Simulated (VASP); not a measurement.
# SnSe2 (P-3m1) in VASP: single point with r2SCAN

Aim: the single point of SnSe2 with r2SCAN.

Program: VASP 6.6.1. These are calculated values, not measurements. Logs are shortened: lines on timing, memory, paths and dates and some standing lists are left out, and cuts for length are marked.

## 1. The cell of the first run

The structure is trigonal, space group P-3m1 (No. 164). The conventional cell has a = 3.818 Å, b = 3.818 Å, c = 6.150 Å, α = 90.00°, β = 90.00°, γ = 120.00°. Within 3.6 Å of Sn (site symmetry -3m) lie 6 Se at 2.72 Å. Se (site symmetry 3m) has 3 Sn at 2.72 Å and 12 Se at 3.70 to 3.86 Å within 3.9 Å.

## 2. Single point, r2SCAN

File POSCAR:

```
SnSe2
1.0
    3.8177983161      0.0000000000      0.0000000000
   -1.9088991580      3.3063103282      0.0000000000
    0.0000000000      0.0000000000      6.1503273107
Sn Se
1 2
Direct
    0.0000000000      0.0000000000      0.0000000000
    0.6666666667      0.3333333333      0.7420245223
    0.3333333333      0.6666666667      0.2579754777
```

File INCAR.step1:

```
PREC     = Accurate       # precision mode
ENCUT    = 550            # plane-wave cutoff, eV
ISMEAR   = 0              # smearing method
SIGMA    = 0.02           # smearing width, eV
LREAL    = F              # projectors in reciprocal space
LASPH    = T              # aspherical terms in the spheres
NELM     = 120            # most SCF steps
NBANDS   = 20             # bands
GGA      = PE             # functional
ALGO     = Normal         # electronic algorithm
EDIFF    = 1E-5           # SCF threshold, eV
LWAVE    = T              # write WAVECAR
LCHARG   = F              # write CHGCAR
GGA_COMPAT= F
```

File INCAR.step2:

```
PREC     = Accurate       # precision mode
ENCUT    = 550            # plane-wave cutoff, eV
EDIFF    = 1E-6           # SCF threshold, eV
ISMEAR   = 0              # smearing method
SIGMA    = 0.02           # smearing width, eV
LREAL    = F              # projectors in reciprocal space
LASPH    = T              # aspherical terms in the spheres
NELM     = 120            # most SCF steps
ALGO     = Normal         # electronic algorithm
ISIF     = 2              # what is computed and relaxed
LWAVE    = F              # write WAVECAR
LCHARG   = F              # write CHGCAR
METAGGA  = R2SCAN         # meta-GGA
LMIXTAU  = T            
NBANDS   = 20             # bands
ISTART   = 1            
GGA_COMPAT= F
```

File KPOINTS:

```
Automatic mesh
0
Gamma
  9 9 4
```

Potentials or basis: VASP PAW PBE potentials, release 64 (Sn_d, Se).

Launch:

```sh
> cat potpaw_PBE.64/Sn_d/POTCAR potpaw_PBE.64/Se/POTCAR > POTCAR
> cp INCAR.step1 INCAR
> mpirun -np 1 vasp_std > vasp.out
> cp INCAR.step2 INCAR
> mpirun -np 1 vasp_std > vasp.out
```

OUTCAR:

```text
PREC = Accurate
   ENCUT = 550
   EDIFF = 1E-6
   ISMEAR = 0
   LREAL = F
   LASPH = T
   NELM = 120
   ISIF = 2
   METAGGA = R2SCAN
   ISTART = 1

 ion  position               nearest neighbor table
   1  0.000  0.000  0.000-   2 2.72   3 2.72   3 2.72   2 2.72   2 2.72   3 2.72
   2  0.667  0.333  0.742-   1 2.72   1 2.72   1 2.72
   3  0.333  0.667  0.258-   1 2.72   1 2.72   1 2.72

  LATTYP: Found a hexagonal cell.
 ALAT       =     3.8177983161
 C/A-ratio  =     1.6109618166

  Lattice vectors:

 A1 = (   3.8177983161,   0.0000000000,   0.0000000000)
 A2 = (  -1.9088991580,   3.3063103282,   0.0000000000)
 A3 = (   0.0000000000,   0.0000000000,   6.1503273107)

Analysis of symmetry for initial positions (statically):
=====================================================================
 Subroutine PRICEL returns:
 Original cell was already a primitive cell.

 Routine SETGRP: Setting up the symmetry group for a
 hexagonal supercell.

 Subroutine GETGRP returns: Found 12 space group operations
 (whereof 12 operations were pure point group operations)
 out of a pool of 24 trial point group operations.

The static configuration has the point symmetry D_3d.

Analysis of symmetry for dynamics (positions and initial velocities):
=====================================================================
 Subroutine PRICEL returns:
 Original cell was already a primitive cell.

 Routine SETGRP: Setting up the symmetry group for a
 hexagonal supercell.

 Subroutine GETGRP returns: Found 12 space group operations
 (whereof 12 operations were pure point group operations)
 out of a pool of 24 trial point group operations.

The dynamic configuration has the point symmetry D_3d.

 Subroutine INISYM returns: Found 12 space group operations
 (whereof 12 operations are pure point group operations),
 and found     1 'primitive' translations

----------------------------------------------------------------------------------------

                                     Primitive cell

  volume of cell :      77.6345

  direct lattice vectors                    reciprocal lattice vectors
     3.817798316  0.000000000  0.000000000     0.261931071  0.151225974  0.000000000
    -1.908899158  3.306310328  0.000000000     0.000000000  0.302451948  0.000000000
     0.000000000  0.000000000  6.150327311     0.000000000  0.000000000  0.162592973

  length of vectors
     3.817798316  3.817798316  6.150327311     0.302451948  0.302451948  0.162592973

  position of ions in fractional coordinates (direct lattice)
     0.000000000  0.000000000  0.000000000
     0.666666667  0.333333333  0.742024522
     0.333333333  0.666666667  0.257975478

  ion indices of the primitive-cell ions
   primitive index   ion index
                 1           1
                 2           2
                 3           3

----------------------------------------------------------------------------------------

 KPOINTS: Automatic mesh

Automatic generation of k-mesh.
 Grid dimensions read from file:
 generate k-points for:    9    9    4

 Generating k-lattice:

  Cartesian coordinates                     Fractional coordinates (reciprocal lattice)
     0.029103452  0.016802886  0.000000000     0.111111111 -0.000000000  0.000000000
     0.000000000  0.033605772  0.000000000     0.000000000  0.111111111  0.000000000
     0.000000000  0.000000000  0.040648243     0.000000000  0.000000000  0.250000000

  Length of vectors
     0.033605772  0.033605772  0.040648243

  Shift w.r.t. Gamma in fractional coordinates (k-lattice)
     0.000000000  0.000000000  0.000000000

 Subroutine IBZKPT returns following result:
 ===========================================

 Found     43 irreducible k-points:

 Following reciprocal coordinates:
            Coordinates               Weight
  0.000000  0.000000  0.000000      1.000000
  0.111111 -0.000000  0.000000      6.000000
  0.222222 -0.000000  0.000000      6.000000
  0.333333  0.000000  0.000000      6.000000
  0.444444 -0.000000  0.000000      6.000000
  0.111111  0.111111  0.000000      6.000000
[... 16 lines left out ...]
  0.222222  0.111111  0.250000     12.000000
 -0.111111  0.333333  0.250000     12.000000
 [... further k-points ...]
   k-points           NKPTS =     43   k-points in BZ     NKDIM =     43   number of bands    NBANDS=     20
   number of dos      NEDOS =    301   number of ions     NIONS =      3
   total plane-waves  NPLWV =  43200
   dimension x,y,z NGX =    30 NGY =   30 NGZ =   48
   dimension x,y,z NGXF=    60 NGYF=   60 NGZF=   96
   ions per type =               1   2
   NGX,Y,Z   is equivalent  to a cutoff of  13.06, 13.06, 12.97 a.u.
   NGXF,Y,Z  is equivalent  to a cutoff of  26.13, 26.13, 25.95 a.u.
 SYSTEM =  unknown system
   PREC   = accura    normal or accurate (medium, high low for compatibility)
   ISTART =      1    job   : 0-new  1-cont  2-samecut
   ICHARG =      0    charge: 1-file 2-atom 10-const
   ISPIN  =      1    spin polarized calculation?
   LNONCOLLINEAR =      F non collinear calculations
   LSORBIT =      F    spin-orbit coupling
   LASPH  =      T    aspherical Exc in radial PAW
   ENCUT  =  550.0 eV  40.42 Ry    6.36 a.u.   7.30  7.30 11.76*2*pi/ulx,y,z
   NELM   =    120;   NELMIN=  2; NELMDL=  0     # of ELM steps
   EDIFF  = 0.1E-05   stopping-criterion for ELM
   LREAL  =      F    real-space projection
   EDIFFG = 0.1E-04   stopping-criterion for IOM
   NSW    =      0    number of steps for IOM
   IBRION =     -1    ionic relax: 0-MD 1-quasi-New 2-CG
   NFREE  =      0    steps in history (QN), initial steepest desc. (CG)
   ISIF   =      2    stress and relaxation
   ISYM   =      2    0-nonsym 1-usesym 2-fastsym
   POTIM  = 0.5000    time-step for ionic-motion
   TEBEG  =    0.0;   TEEND  =   0.0 temperature during run
   PSTRESS=    0.0 pullay stress
   NELECT =      26.0000    total number of electrons
   NUPDOWN=      -1.0000    fix difference up-down
   EMIN   =  10.00;   EMAX   =-10.00  energy-range for DOS
   EFERMI =   0.00;   METHOD = LEGACY
   ISMEAR =     0;   SIGMA  =   0.02  broadening in eV -4-tet -1-fermi 0-gaus
   EFERMI_NEDOS =   21; number of points for ismear=-14 and -15
   IALGO  =     38    algorithm
   IMIX   =      4    mixing-type and parameters
     AMIX     =   0.40;   BMIX     =  1.00
     AMIX_MAG =   1.60;   BMIX_MAG =  1.00
  volume/ion in A,a.u.               =      25.88       174.63
  Fermi-wavevector in a.u.,A,eV,Ry     =   1.136879  2.148390 17.585454  1.292494
  Thomas-Fermi vector in A             =   2.273584
   LORBIT       =      0    0 simple, 1 ext, 2 COOP (PROOUT), +10 PAW based schemes
   METAGGA = R2SCAN    functional components
   LHFCALC =     F    Hartree Fock is set to
   AEXX    =    0.0000 exact exchange contribution
   IVDW    =     0    specifies the selected vdW correction
   LEPSILON=     F    determine dielectric tensor
   LRPA    =     F    only Hartree local field effects (RPA)
 non-spin polarized calculation
 Gauss-broadening in eV      SIGMA  =   0.02
  energy-cutoff  :      550.00
  volume of cell :       77.63
 maximum number of plane-waves:      2316
 NGX is ok and might be reduce to    30

 number of electron      25.9999999 magnetization

 Free energy of the ion-electron system (eV)
  ---------------------------------------------------
  ext. energy  EPLUGINS =         0.00000000
  ---------------------------------------------------
  free energy    TOTEN  =       -54.61385650 eV

  energy without entropy =      -54.61385650  energy(sigma->0) =      -54.61385650

 E-fermi :   4.0034     XC(G=0): -10.0239

 val. band max:        3.8536083837   @ k =   0.1111   0.1111   0.0000
 cond. band min:       4.8034128952   @ k =   0.0000   0.4444   0.2500
 fundamental gap:      0.9498045115
 Fermi energy:         4.0033726887

 k-point     1 :       0.0000    0.0000    0.0000
  band No.  band energies     occupation
      1     -18.0638      2.00000
      2     -18.0638      2.00000
      3     -18.0073      2.00000
      4     -17.9997      2.00000
      5     -17.9997      2.00000
      6     -10.4778      2.00000
[... 12 lines left out ...]
     19      13.4372      0.00000
     20      13.4372      0.00000

 k-point     2 :       0.1111   -0.0000    0.0000
  band No.  band energies     occupation
      1     -18.0699      2.00000
      2     -18.0596      2.00000
      3     -18.0045      2.00000
      4     -18.0018      2.00000
      5     -17.9988      2.00000
      6     -10.3529      2.00000
[... 12 lines left out ...]
     19      12.7855      0.00000
     20      13.5699      0.00000

 k-point     3 :       0.2222   -0.0000    0.0000
  band No.  band energies     occupation
      1     -18.0868      2.00000
      2     -18.0508      2.00000
      3     -18.0101      2.00000
      4     -17.9948      2.00000
      5     -17.9931      2.00000
      6      -9.9940      2.00000
[... 12 lines left out ...]
     19      12.5837      0.00000
     20      13.9641      0.00000

 k-point     4 :       0.3333    0.0000    0.0000
  band No.  band energies     occupation
      1     -18.1074      2.00000
      2     -18.0443      2.00000
      3     -18.0169      2.00000
      4     -17.9865      2.00000
      5     -17.9813      2.00000
      6      -9.4643      2.00000
[... 12 lines left out ...]
     19      13.5152      0.00000
     20      14.4621      0.00000

 k-point     5 :       0.4444   -0.0000    0.0000
  band No.  band energies     occupation
      1     -18.1212      2.00000
      2     -18.0420      2.00000
      3     -18.0210      2.00000
      4     -17.9791      2.00000
      5     -17.9735      2.00000
      6      -8.9434      2.00000
[... 12 lines left out ...]
     19      14.4160      0.00000
     20      15.2475      0.00000
[... 353 lines left out ...]
      6      -8.8845      2.00000
[... 12 lines left out ...]
     19      13.4791      0.00000
     20      15.6190      0.00000

 k-point    22 :       0.1111    0.1111    0.2500
  band No.  band energies     occupation
      1     -18.0800      2.00000
      2     -18.0549      2.00000
      3     -18.0064      2.00000
      4     -18.0007      2.00000
      5     -17.9934      2.00000
      6     -10.0154      2.00000
[... 12 lines left out ...]
     19      12.5208      0.00000
     20      13.1453      0.00000

 k-point    23 :       0.2222    0.1111    0.2500
  band No.  band energies     occupation
      1     -18.0960      2.00000
      2     -18.0506      2.00000
      3     -18.0117      2.00000
      4     -17.9955      2.00000
      5     -17.9826      2.00000
      6      -9.5745      2.00000
[... 12 lines left out ...]
     19      12.7220      0.00000
     20      13.7573      0.00000

 k-point    24 :      -0.1111    0.3333    0.2500
  band No.  band energies     occupation
      1     -18.0960      2.00000
      2     -18.0506      2.00000
      3     -18.0117      2.00000
      4     -17.9955      2.00000
      5     -17.9826      2.00000
      6      -9.5739      2.00000
[... 12 lines left out ...]
     19      11.9434      0.00000
     20      13.6434      0.00000

 [... further k-points ...]

------------------------ aborting loop because EDIFF is reached ----------------------------------------

  FORCE on cell =-STRESS in cart. coord.  units (eV):
  Direction    XX          YY          ZZ          XY          YZ          ZX
  --------------------------------------------------------------------------------------
  -------------------------------------------------------------------------------------
  Total        0.5967786      0.5967786      0.3640203      0.0000000     -0.0000000      0.0000000
  in kB       12.3159804     12.3159804      7.5124463      0.0000000     -0.0000000      0.0000000
  external PRESSURE =      10.7148024 kB  Pullay stress =       0.0000000 kB

 VOLUME and BASIS-vectors are now :
 -----------------------------------------------------------------------------
  energy-cutoff  :      550.00
  volume of cell :       77.63
      direct lattice vectors                 reciprocal lattice vectors
     3.817798316  0.000000000  0.000000000     0.261931071  0.151225974  0.000000000
    -1.908899158  3.306310328  0.000000000     0.000000000  0.302451948  0.000000000
     0.000000000  0.000000000  6.150327311     0.000000000  0.000000000  0.162592973

 POSITION                                       TOTAL-FORCE (eV/Angst)
 -----------------------------------------------------------------------------------
      0.00000      0.00000      0.00000         0.000000      0.000000     -0.000000
      1.90890      1.10210      4.56369        -0.000000     -0.000000      0.131389
     -0.00000      2.20421      1.58663         0.000000      0.000000     -0.131389
 -----------------------------------------------------------------------------------
    total drift:                                0.000000     -0.000000      0.000000

  FREE ENERGIE OF THE ION-ELECTRON SYSTEM (eV)
  ---------------------------------------------------
  free  energy   TOTEN  =       -54.6138564983 eV

  energy  without entropy=      -54.6138564983  energy(sigma->0) =      -54.61385650
```

It took 9.2 min on 1 thread of Intel Xeon 8259CL, shared host; peak memory 0.25 GiB.

Results:

```
Free energy            : -54.6139 eV
Pressure               : 1.1 GPa
Largest force          : 0.131 eV/Å
Band gap on the k mesh : 0.95 eV (least direct gap 1.47 eV)
```

Forces in eV/Å, atoms in the order of the input:
```
Sn   0.000  0.000  0.000
Se   0.000  0.000  0.131
Se   0.000  0.000 -0.131
```

Stress tensor (GPa, compression positive):
```
1.23 0.00 0.00
0.00 1.23 0.00
0.00 0.00 0.75
```

Caveat: the PAW data sets were made with another functional, which shifts forces and pressure a little; spin-orbit coupling is left out, which moves the levels of the heavy elements.
